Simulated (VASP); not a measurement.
The system is Cr.

```
Cr
1.0
     2.56926    0.00000    0.00000
    -1.28463    2.22504    0.00000
     0.00000    0.00000    4.19560
Cr
2
Direct
  0.33333 0.66667 0.25000
  0.66667 0.33333 0.75000
```

- Program: VASP 6.6.1
- Task: relaxation of cell and atoms
- Functional: RPBE
- Potentials or basis: VASP PAW PBE potentials, release 64 (Cr_pv)
- Cutoff: 600 eV
- k mesh: 14 × 14 × 8
- Occupations: fermi-dirac, width 0.1 eV
- Spin: no spin polarisation

At the start: pressure 3.1 GPa; volume 11.99 Å³/atom.

Where does the relaxation end?

Over 11 steps the energy falls by 40.5 meV/atom and the volume is 12.17 Å³/atom (+1.5 %); space group P6_3/mmc (No. 194, to 0.05 Å).

Step by step:
```csv
step,energy change (eV),largest force (eV/Å),pressure (GPa),volume (Å³)
1,0.0000,0.0000,3.05,23.99
2,-0.0481,0.0000,-4.06,24.77
3,-0.0529,0.0000,-6.52,25.09
4,-0.0735,0.0000,-4.52,24.86
5,-0.0750,0.0000,-3.84,24.79
6,-0.0806,0.0000,-1.18,24.46
7,-0.0810,0.0000,0.22,24.31
8,-0.0810,0.0000,-0.04,24.34
9,-0.0810,0.0000,-0.11,24.35
10,-0.0810,0.0000,-0.09,24.35
11,-0.0810,0.0000,-0.01,24.34
```

Final structure:
```
Cr
1.0
     2.50461    0.00000    0.00000
    -1.25230    2.16905    0.00000
     0.00000    0.00000    4.47961
Cr
2
Direct
  0.33333 0.66667 0.25000
  0.66667 0.33333 0.75000
```

Caveat: the PAW data sets were made with another functional, which shifts forces and pressure a little; the run has no spin polarisation.

Time and hardware: the RPBE cell relaxation behind this (2 atoms in its input) took 3.9 min (wall time) on one MPI rank of Intel Xeon Platinum 8375C (Ice Lake). The command was `mpirun -np 1 vasp_std > vasp.out`. The host was shared with other jobs.
